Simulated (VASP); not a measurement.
A run of VASP 6.6.1:

File INCAR:

```
ALGO     = Normal         # electronic algorithm
EDIFF    = 1E-6           # SCF threshold, eV
ENCUT    = 500            # plane-wave cutoff, eV
GGA_COMPAT= False        
ISIF     = 2              # what is computed and relaxed
ISMEAR   = 0              # smearing method
LASPH    = True           # aspherical terms in the spheres
LCHARG   = False          # write CHGCAR
LREAL    = False          # projectors in reciprocal space
LWAVE    = False          # write WAVECAR
NBANDS   = 11             # bands
NELM     = 120            # most SCF steps
PREC     = Accurate       # precision mode
SIGMA    = 0.05           # smearing width, eV
```

File KPOINTS:

```
k-points
0
Gamma
  8 8 8
```

The input POSCAR:

```
AlAs
1.0
    0.0000000000      2.8144367102      2.8144367102
    2.8144367102      0.0000000000      2.8144367102
    2.8144367102      2.8144367102      0.0000000000
Al As
1 1
Direct
    0.0000000000      0.0000000000      0.0000000000
    0.7500000000      0.7500000000      0.7500000000
```

Potentials or basis: VASP PAW LDA potentials, release 64 (Al, As).

Command:

```bash
$ cat potpaw_LDA.64/Al/POTCAR potpaw_LDA.64/As/POTCAR > POTCAR
$ mpirun -np 1 vasp_std > vasp.out
```

Hardware: 1 thread of Intel(R) Xeon(R) 6975P-C (Granite Rapids), with other jobs on the host.

Task: Estimate the wall time of this run.

Result: Run time: 9.2 s on 1 thread of Intel(R) Xeon(R) 6975P-C (Granite Rapids), with other jobs on the host, peak memory 0.14 GiB. Counts: scf iterations 12, k points 29.
